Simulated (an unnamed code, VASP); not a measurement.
# One calculation of GaAs, two programs

```
Ga As
1.0
     0.00000    2.91808    2.75937
     2.91808    0.00000    2.75937
     2.91808    2.91808    0.00000
Ga As
1 1
Direct
  0.00000 0.00000 0.00000
  0.25000 0.25000 0.25000
```

Change from the starting cell: epitaxial_xy strain +3.0%.

Alike in both runs: task single point; functional r2SCAN; k mesh 8 × 8 × 8; occupations fermi-dirac, width 0.02 eV; no spin polarisation.

|  | VASP | unnamed code |
| --- | --- | --- |
| version | VASP 6.6.1 | unnamed code |
| potentials or method | VASP PAW PBE potentials, release 64 (Ga_d, As_d) | plane waves, PAW |
| plane-wave cutoff (eV) | 560 | 500 |
| valence electrons in the cell | 28 | 28 |

```tsv
	VASP	unnamed code	unnamed code less VASP
pressure (GPa)	-2.2	-2.2	-0.07
traceless stress, the component that is largest in VASP (GPa)	2.21	2.24	+0.026
```

VASP's potentials were made for PBE, not for r2SCAN.

Run times:

|  | VASP | unnamed code |
| --- | --- | --- |
| wall time | not given | 5.4 s |
| run on | 1 core | 2 threads |
| processor | Intel Xeon Platinum 8488C (Sapphire Rapids) | AMD EPYC 7R13 (Zen 3) |
| launch command | `mpirun -np 1 vasp_std > vasp.out` | `dft run input.yaml --threads 2 --pin off --max-ram 20275MiB --backend cpu --events-out ev --progress --plain --runs-dir out` |

Each run was timed once on a host shared with other jobs, which can slow it. A run may also have computed things that aren't shown. The unnamed code was a development build.
